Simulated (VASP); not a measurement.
Set up this calculation in VASP 6.6.1, as the native input.

* Task: single point
* Functional: PBE
* Potentials or basis: VASP PAW PBE potentials, release 64 (Co, O)
* Cutoff: 520 eV
* k mesh: 11 × 11 × 10
* Occupations: fermi-dirac, width 0.05 eV
* Spin: no spin polarisation
* Dipole correction: no
* Further INCAR settings: ALGO = Normal; EDIFF = 1e-07; NBANDS = 14

The structure of CoO lies in POSCAR:

```
CoO
1.0
    2.8284500000      0.0000000000      0.0000000000
   -1.4142300000      2.4495100000      0.0000000000
    0.0000000000      0.0000000000      2.7217200000
Co O
1 1
Direct
    0.0000000000      0.0000000000      0.5000000000
    0.6666700000      0.3333300000      0.0000000000
```

These files were run (other wordings do the same):

INCAR

```
  PREC = Accurate
  ENCUT = 520
  EDIFF = 1E-7
  ISMEAR = -1
  SIGMA = 0.05
  LREAL = F
  LASPH = T
  NELM = 60
  ALGO = Normal
  ISIF = 2
  LWAVE = F
  LCHARG = T
  GGA = PE
  LELF = T
  LVHAR = T
  NBANDS = 14
```

KPOINTS

```
Automatic mesh
0
Gamma
  11 11 10
```

Potentials or basis: VASP PAW PBE potentials, release 64 (Co, O).

The run is started by

```console
$ cat potpaw_PBE.64/Co/POTCAR potpaw_PBE.64/O/POTCAR > POTCAR
$ mpirun -np 1 vasp_std > vasp.out
```

It gave:

The pressure is -12.4 GPa.

Caveat: an odd number of electrons without spin polarisation forces a metal; a magnetic or distorted state may lie lower; the run has no spin polarisation.

Run time: 96 s on 1 thread of AMD EPYC 7R13, with other jobs on the host, peak memory 0.15 GiB.
